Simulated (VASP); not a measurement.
# TiO (P1) in VASP: a series of runs

Runs on TiO. Level: PBEsol. Tasks: single point.

Everything below comes from runs of VASP 6.6.1. Logs are shortened: lines on timing, memory, paths and dates and some standing lists are left out, and cuts for length are marked.

## Step 1: The cell of the first run

The typed cell holds 2 atoms: a = 3.055 Å, b = 3.081 Å, c = 3.278 Å, α = 90.52°, β = 89.55°, γ = 121.61°.

## Step 2: Single point, PBEsol

The input, INCAR:

```
SYSTEM = TiO
PREC = Accurate
ENCUT = 520
EDIFF = 1E-7
ISMEAR = 0
SIGMA = 0.1
LREAL = .False.
LASPH = .True.
NELM = 80
ALGO = Normal
ISIF = 2
LWAVE = .False.
LCHARG = .False.
GGA = PS
NBANDS = 16
```

The input, KPOINTS:

```
Automatic mesh
0
Gamma
  4 4 4
  0 0 0
```

The input, POSCAR:

```
TiO
1.0
    3.0543329017     -0.0506268666      0.0118645954
   -1.5710106034      2.6498467261     -0.0139353822
    0.0126737107     -0.0098713744      3.2778685779
Ti O
1 1
Direct
    0.6620042567      0.2992635663     -0.0324780062
   -0.0537248611     -0.0316539179      0.4519320131
```

Potentials or basis: VASP PAW PBE potentials, release 64 (Ti_sv, O).

Launch:

```console
$ cat potpaw_PBE.64/Ti_sv/POTCAR potpaw_PBE.64/O/POTCAR > POTCAR
$ mpirun -np 1 vasp_std > vasp.out
```

OUTCAR:

```text
SYSTEM = TiO
   PREC = Accurate
   ENCUT = 520
   EDIFF = 1E-7
   ISMEAR = 0
   LREAL = .False.
   LASPH = .True.
   NELM = 80
   ISIF = 2
   GGA = PS

 ion  position               nearest neighbor table
   1  0.662  0.299  0.968-   2 2.30   2 2.35   2 2.37
   2  0.946  0.968  0.452-   1 2.30   1 2.35   1 2.37

  LATTYP: Found a triclinic cell.
 ALAT       =     3.0805772483
 B/A-ratio  =     0.9714705136
 C/A-ratio  =     1.0640564019
 COS(alpha) =     0.0013911083
 COS(beta)  =     0.0090857486
 COS(gamma) =     0.4943207438

  Lattice vectors:

 A1 = (  -1.5710106034,   2.6498467261,  -0.0139353822)
 A2 = (   1.4833222983,   2.5992198595,  -0.0020707868)
 A3 = (  -0.0126737107,   0.0098713744,  -3.2778685779)

Analysis of symmetry for initial positions (statically):
=====================================================================
 Subroutine PRICEL returns:
 Original cell was already a primitive cell.

 Routine SETGRP: Setting up the symmetry group for a
 triclinic supercell.

 Subroutine GETGRP returns: Found  1 space group operations
 (whereof  1 operations were pure point group operations)
 out of a pool of  2 trial point group operations.

The static configuration has the point symmetry C_1 .

Analysis of symmetry for dynamics (positions and initial velocities):
=====================================================================
 Subroutine PRICEL returns:
 Original cell was already a primitive cell.

 Routine SETGRP: Setting up the symmetry group for a
 triclinic supercell.

 Subroutine GETGRP returns: Found  1 space group operations
 (whereof  1 operations were pure point group operations)
 out of a pool of  2 trial point group operations.

The dynamic configuration has the point symmetry C_1 .

 Subroutine INISYM returns: Found  1 space group operations
 (whereof  1 operations are pure point group operations),
 and found     1 'primitive' translations

----------------------------------------------------------------------------------------

                                     Primitive cell

  volume of cell :      26.2681

  direct lattice vectors                    reciprocal lattice vectors
     3.054332902 -0.050626867  0.011864595     0.330655717  0.196031734 -0.000688109
    -1.571010603  2.649846726 -0.013935382     0.006313012  0.381129011  0.001123370
     0.012673711 -0.009871374  3.277868578    -0.001170005  0.000910757  0.305083561

  length of vectors
     3.054775495  3.080577248  3.277907943     0.384398384  0.381182947  0.305087164

  position of ions in fractional coordinates (direct lattice)
     0.662004257  0.299263566  0.967521994
     0.946275139  0.968346082  0.451932013

  ion indices of the primitive-cell ions
   primitive index   ion index
                 1           1
                 2           2

----------------------------------------------------------------------------------------

 KPOINTS: Automatic mesh

Automatic generation of k-mesh.
 Grid dimensions read from file:
 generate k-points for:    4    4    4

 Generating k-lattice:

  Cartesian coordinates                     Fractional coordinates (reciprocal lattice)
     0.082663929  0.049007934 -0.000172027     0.250000000  0.000000000 -0.000000000
     0.001578253  0.095282253  0.000280842     0.000000000  0.250000000  0.000000000
    -0.000292501  0.000227689  0.076270890     0.000000000  0.000000000  0.250000000

  Length of vectors
     0.096099596  0.095295737  0.076271791

  Shift w.r.t. Gamma in fractional coordinates (k-lattice)
     0.000000000  0.000000000  0.000000000

 Subroutine IBZKPT returns following result:
 ===========================================

 Found     36 irreducible k-points:

 Following reciprocal coordinates:
            Coordinates               Weight
  0.000000  0.000000  0.000000      1.000000
  0.250000  0.000000  0.000000      2.000000
  0.500000  0.000000  0.000000      1.000000
 -0.000000  0.250000  0.000000      2.000000
  0.250000  0.250000  0.000000      2.000000
  0.500000  0.250000  0.000000      2.000000
[... 16 lines left out ...]
 -0.000000 -0.250000  0.250000      2.000000
  0.250000 -0.250000  0.250000      2.000000
 [... further k-points ...]
   k-points           NKPTS =     36   k-points in BZ     NKDIM =     36   number of bands    NBANDS=     16
   number of dos      NEDOS =    301   number of ions     NIONS =      2
   total plane-waves  NPLWV =  13824
   dimension x,y,z NGX =    24 NGY =   24 NGZ =   24
   dimension x,y,z NGXF=    48 NGYF=   48 NGZF=   48
   ions per type =               1   1
   NGX,Y,Z   is equivalent  to a cutoff of  13.06, 12.95, 12.17 a.u.
   NGXF,Y,Z  is equivalent  to a cutoff of  26.12, 25.90, 24.34 a.u.
 SYSTEM =  TiO
   PREC   = accura    normal or accurate (medium, high low for compatibility)
   ISTART =      0    job   : 0-new  1-cont  2-samecut
   ICHARG =      2    charge: 1-file 2-atom 10-const
   ISPIN  =      1    spin polarized calculation?
   LNONCOLLINEAR =      F non collinear calculations
   LSORBIT =      F    spin-orbit coupling
   LASPH  =      T    aspherical Exc in radial PAW
   ENCUT  =  520.0 eV  38.22 Ry    6.18 a.u.   5.68  5.73  6.09*2*pi/ulx,y,z
   NELM   =     80;   NELMIN=  2; NELMDL= -5     # of ELM steps
   EDIFF  = 0.1E-06   stopping-criterion for ELM
   LREAL  =      F    real-space projection
   EDIFFG = 0.1E-05   stopping-criterion for IOM
   NSW    =      0    number of steps for IOM
   IBRION =     -1    ionic relax: 0-MD 1-quasi-New 2-CG
   NFREE  =      0    steps in history (QN), initial steepest desc. (CG)
   ISIF   =      2    stress and relaxation
   ISYM   =      2    0-nonsym 1-usesym 2-fastsym
   POTIM  = 0.5000    time-step for ionic-motion
   TEBEG  =    0.0;   TEEND  =   0.0 temperature during run
   PSTRESS=    0.0 pullay stress
   NELECT =      18.0000    total number of electrons
   NUPDOWN=      -1.0000    fix difference up-down
   EMIN   =  10.00;   EMAX   =-10.00  energy-range for DOS
   EFERMI =   0.00;   METHOD = LEGACY
   ISMEAR =     0;   SIGMA  =   0.10  broadening in eV -4-tet -1-fermi 0-gaus
   EFERMI_NEDOS =   21; number of points for ismear=-14 and -15
   IALGO  =     38    algorithm
   IMIX   =      4    mixing-type and parameters
     AMIX     =   0.40;   BMIX     =  1.00
     AMIX_MAG =   1.60;   BMIX_MAG =  1.00
  volume/ion in A,a.u.               =      13.13        88.63
  Fermi-wavevector in a.u.,A,eV,Ry     =   1.443298  2.727437 28.342402  2.083108
  Thomas-Fermi vector in A             =   2.561721
   LORBIT       =      0    0 simple, 1 ext, 2 COOP (PROOUT), +10 PAW based schemes
   GGA     = PS    functional components
   LHFCALC =     F    Hartree Fock is set to
   AEXX    =    0.0000 exact exchange contribution
   IVDW    =     0    specifies the selected vdW correction
   LEPSILON=     F    determine dielectric tensor
   LRPA    =     F    only Hartree local field effects (RPA)
 non-spin polarized calculation
 Gauss-broadening in eV      SIGMA  =   0.10
  energy-cutoff  :      520.00
  volume of cell :       26.27
 maximum number of plane-waves:       715
 NGX is ok and might be reduce to    24
   NGX = 11   NGY = 11   NGZ = 13

 number of electron      17.9999996 magnetization

 Free energy of the ion-electron system (eV)
  ---------------------------------------------------
  ext. energy  EPLUGINS =         0.00000000
  ---------------------------------------------------
  free energy    TOTEN  =       -17.30953706 eV

  energy without entropy =      -17.30949336  energy(sigma->0) =      -17.30951521

 E-fermi :   7.0954     XC(G=0): -11.4438

 val. band max:        6.9002824223   @ k =   0.0000   0.0000   0.5000
 cond. band min:       7.3206542596   @ k =   0.0000   0.0000   0.2500
 fundamental gap:      0.4203718374
 Fermi energy:         7.0954226523

 k-point     1 :       0.0000    0.0000    0.0000
  band No.  band energies     occupation
      1     -50.5964      2.00000
      2     -27.0088      2.00000
      3     -26.6836      2.00000
      4     -26.6457      2.00000
      5     -12.2090      2.00000
      6       2.7848      2.00000
[... 8 lines left out ...]
     15      19.3469      0.00000
     16      20.9386      0.00000

 k-point     2 :       0.2500    0.0000    0.0000
  band No.  band energies     occupation
      1     -50.5709      2.00000
      2     -26.9841      2.00000
      3     -26.8356      2.00000
      4     -26.7178      2.00000
      5     -11.8509      2.00000
      6       1.8594      2.00000
[... 8 lines left out ...]
     15      18.6946      0.00000
     16      20.2568      0.00000

 k-point     3 :       0.5000    0.0000    0.0000
  band No.  band energies     occupation
      1     -50.5453      2.00000
      2     -27.0111      2.00000
      3     -26.9591      2.00000
      4     -26.7616      2.00000
      5     -11.4741      2.00000
      6       0.7309      2.00000
[... 8 lines left out ...]
     15      15.5164      0.00000
     16      20.0999      0.00000

 k-point     4 :      -0.0000    0.2500    0.0000
  band No.  band energies     occupation
      1     -50.5719      2.00000
      2     -26.9844      2.00000
      3     -26.8339      2.00000
      4     -26.7147      2.00000
      5     -11.8442      2.00000
      6       1.7761      2.00000
[... 8 lines left out ...]
     15      18.6509      0.00000
     16      20.0791      0.00000
[... 324 lines left out ...]
 k-point    22 :      -0.2500    0.5000    0.2500
  band No.  band energies     occupation
      1     -50.5457      2.00000
      2     -27.0181      2.00000
      3     -26.9245      2.00000
      4     -26.8020      2.00000
      5     -11.4684      2.00000
      6       1.3738      2.00000
[... 8 lines left out ...]
     15      16.7512      0.00000
     16      18.3774      0.00000

 k-point    23 :      -0.0000   -0.2500    0.2500
  band No.  band energies     occupation
      1     -50.5671      2.00000
      2     -27.0486      2.00000
      3     -26.8238      2.00000
      4     -26.7093      2.00000
      5     -11.7217      2.00000
      6       1.3603      2.00000
[... 8 lines left out ...]
     15      17.2243      0.00000
     16      19.1652      0.00000

 k-point    24 :       0.2500   -0.2500    0.2500
  band No.  band energies     occupation
      1     -50.5701      2.00000
      2     -27.0502      2.00000
      3     -26.8393      2.00000
      4     -26.6746      2.00000
      5     -11.7458      2.00000
      6       1.3431      2.00000
[... 8 lines left out ...]
     15      17.1249      0.00000
     16      18.9744      0.00000

 [... further k-points ...]
[... 5 lines left out ...]
  --------------------------------------------------------------------------------------
  -------------------------------------------------------------------------------------
  Total       -5.3231236     -5.1286631     -9.1248162      1.1925957      0.0101052      0.0615110
  in kB     -324.6741825   -312.8134233   -556.5514652     72.7401923      0.6163457      3.7517505
  external PRESSURE =    -398.0130236 kB  Pullay stress =       0.0000000 kB

 VOLUME and BASIS-vectors are now :
 -----------------------------------------------------------------------------
  energy-cutoff  :      520.00
  volume of cell :       26.27
      direct lattice vectors                 reciprocal lattice vectors
     3.054332902 -0.050626867  0.011864595     0.330655717  0.196031734 -0.000688109
    -1.571010603  2.649846726 -0.013935382     0.006313012  0.381129011  0.001123370
     0.012673711 -0.009871374  3.277868578    -0.001170005  0.000910757  0.305083561

 POSITION                                       TOTAL-FORCE (eV/Angst)
 -----------------------------------------------------------------------------------
      1.56410      0.74994      3.17509        -0.357518     -0.012521      0.098694
      1.37468      2.51360      1.47911         0.357518      0.012521     -0.098694
 -----------------------------------------------------------------------------------
    total drift:                                0.000118     -0.000006     -0.000180

  FREE ENERGIE OF THE ION-ELECTRON SYSTEM (eV)
  ---------------------------------------------------
  free  energy   TOTEN  =       -17.3095370580 eV

  energy  without entropy=      -17.3094933622  energy(sigma->0) =      -17.30951521
```

Wall time 6.6 s (1 thread of Intel Xeon 6975P-C (Granite Rapids), shared host); peak memory 0.13 GiB.

Results:

```yaml
Free_energy: -17.3095 eV
Pressure: -39.8 GPa
Largest_force: 0.371 eV/Å
Band_gap_on_the_k_mesh: 0.42 eV, indirect (the least direct gap lies 1.3 meV higher)
```

Forces in eV/Å, atoms in the order of the input:
```
Ti  -0.358 -0.013  0.099
O    0.358  0.013 -0.099
```

Caveat: the k points lie up to 0.60 Å⁻¹ apart; the PAW data sets were made with another functional, which shifts forces and pressure a little.

(Continued in part 2 of 3.)
